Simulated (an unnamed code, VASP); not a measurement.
Ge2Sb2Te5: VASP beside the unnamed code

INCAR

```
SYSTEM = Ge2Sb2Te5
PREC     = Accurate       ! precision mode
ENCUT    = 520            ! plane-wave cutoff, eV
EDIFF    = 1E-7           ! SCF threshold, eV
ISMEAR   = 0              ! smearing method
SIGMA    = 0.03           ! smearing width, eV
LREAL    = .FALSE.        ! projectors in reciprocal space
LASPH    = .TRUE.         ! aspherical terms in the spheres
NELM     = 80             ! most SCF steps
ALGO     = Fast           ! electronic algorithm
ISIF     = 2              ! what is computed and relaxed
LWAVE    = .FALSE.        ! write WAVECAR
LCHARG   = .FALSE.        ! write CHGCAR
GGA      = PE             ! functional
NBANDS   = 44             ! bands
```

File KPOINTS:

```
regular mesh
0
G
  12 12 2
  0 0 0
```

Contents of POSCAR:

```
Ge2Sb2Te5
1.0
    4.3952977798      0.0000000000      0.0000000000
   -2.1976488899      3.8064395345      0.0000000000
    0.0000000000      0.0000000000     17.0221092416
Ge Sb Te
2 2 5
Direct
    0.0000000000      0.0000000000      0.3314713560
    0.0000000000      0.0000000000      0.6685286440
    0.3333333333      0.6666666667      0.1121550832
    0.6666666667      0.3333333333      0.8878449168
    0.0000000000      0.0000000000      0.0000000000
    0.3333333333      0.6666666667      0.7913602895
    0.6666666667      0.3333333333      0.2086397105
    0.3333333333      0.6666666667      0.4097504733
    0.6666666667      0.3333333333      0.5902495267
```

Input for the unnamed code:

```yaml
crystal:
  lattice:
    - [4.3952977798, 0.0, 0.0]
    - [-2.1976488899, 3.8064395345, 0.0]
    - [0.0, 0.0, 17.0221092416]
  atoms:
    - { symbol: Ge, position: [0.0, 0.0, 0.331471356] }
    - { symbol: Ge, position: [0.0, 0.0, 0.668528644] }
    - { symbol: Sb, position: [0.3333333333, 0.6666666667, 0.1121550832] }
    - { symbol: Sb, position: [0.6666666667, 0.3333333333, 0.8878449168] }
    - { symbol: Te, position: [0.0, 0.0, 0.0] }
    - { symbol: Te, position: [0.3333333333, 0.6666666667, 0.7913602895] }
    - { symbol: Te, position: [0.6666666667, 0.3333333333, 0.2086397105] }
    - { symbol: Te, position: [0.3333333333, 0.6666666667, 0.4097504733] }
    - { symbol: Te, position: [0.6666666667, 0.3333333333, 0.5902495267] }
basis:
  ecutwfc: 420
kpoints:
  mp_grid: { grid: [12, 12, 2] }
hamiltonian:
  xc: pbe
  pseudopotentials: { kind: paw, paw: { folder: soft_1 } }
scf:
  occupations: { method: gaussian, width: 0.03 }
output:
  forces: true
  stress: true
  eigenvalues: true
```

Alike in both runs: task single point; functional PBE; k mesh 12 × 12 × 2; occupations gaussian, width 0.03 eV; no spin polarisation.

```csv
,VASP,unnamed code
version,VASP 6.6.1,unnamed code
potentials or method,"VASP PAW PBE potentials, release 64 (Ge_d, Sb, Te)","scalar-relativistic, plane waves, PAW"
plane-wave cutoff (eV),520,420
valence electrons in the cell,68,138
```

```csv
,VASP,unnamed code,unnamed code less VASP
gap on the k mesh at the Fermi level (eV),none,none,-
pressure (GPa),-0.2,-0.2,+0.02
"traceless stress, the component that is largest in VASP (GPa)",1.77,1.78,+0.013
rms of the force components (eV/Å),0.076,0.071,-0.0051
```

Atom by atom the forces differ by 0.007 eV/Å (rms over components). A gap of «none» marks a metal or a gap that the smearing closes. With one functional, cell and mesh, what is left measures potentials, basis and numerics. VASP's potentials hold 68 valence electrons a cell and the unnamed code's 138, so a difference there can come from the potentials and not from the codes.

Spin-orbit coupling is off throughout.

Run times:

|  | VASP | unnamed code |
| --- | --- | --- |
| wall time | not given | 48 s |
| run on | 1 core | 2 threads |
| processor | virtual AMD Turin | Arm Neoverse N1 |
| launch command | `mpirun -np 1 vasp_std > vasp.out` | `dft run input.yaml --threads 2 --pin off --max-ram 4096MiB --backend cpu --events-out ev --progress --plain --runs-dir out` |

Each time is that of a single run on a host shared with other jobs, which can slow it. A time includes anything else that the run computed. The unnamed code was a development build. These times show the scale of the cost.
